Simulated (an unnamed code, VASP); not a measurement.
# GaN in VASP and in the unnamed code

```xyz
8
Lattice="-3.1800 0.0000 0.0000 -1.5900 -2.7540 0.0000 -1.9877 -1.1476 10.3320" Properties=species:S:1:pos:R:3 pbc="T T T"
Ga   -1.5900   -0.9180    9.3634
Ga   -1.5900   -0.9180    4.1974
Ga   -3.1800   -1.8360    1.6144
Ga   -3.1800   -1.8360    6.7804
N    -1.5900   -0.9180    0.9686
N    -1.5900   -0.9180    6.1346
N    -3.1800   -1.8360    3.5516
N    -3.1800   -1.8360    8.7176
```

Alike in both runs: task single point; functional LDA; k mesh 10 × 10 × 3; occupations gaussian, width 0.05 eV; no spin polarisation.

|  | VASP | unnamed code |
| --- | --- | --- |
| version | VASP 6.6.1 | unnamed code |
| potentials or method | VASP PAW LDA potentials, release 64 (Ga_d, N), cutoff 520 eV | scalar-relativistic, plane waves, PAW |
| valence electrons in the cell | 72 | 72 |

```csv
,VASP,unnamed code,unnamed code less VASP
gap on the k mesh at the Fermi level (eV),0.96,0.94,-0.016
least direct gap on the mesh (eV),0.96,0.94,-0.016
pressure (GPa),-4.2,-5.2,-0.99
"traceless stress, the component that is largest in VASP (GPa)",7.42,7.55,+0.130
rms of the force components (eV/Å),0.317,0.319,+0.0017
```

LDA's correlation is that of Perdew and Zunger in VASP and of Perdew and Wang (1992) in the unnamed code. Atom by atom the forces differ by 0.011 eV/Å (rms over components).

How long it took:

|  | VASP | unnamed code |
| --- | --- | --- |
| wall time | not given | 24 s |
| run on | 1 core | 2 threads |
| processor | Intel Xeon 8259CL | Arm Neoverse V1 |
| launch command | `mpirun -np 1 vasp_std > vasp.out` | `dft run input.yaml --threads 2 --pin off --max-ram 5120MiB --backend cpu --events-out ev --progress --plain --runs-dir out` |

Each run was timed once on a host shared with other jobs, which can slow it. A time includes anything else that the run computed. The unnamed code was a development build. These times show the scale of the cost.
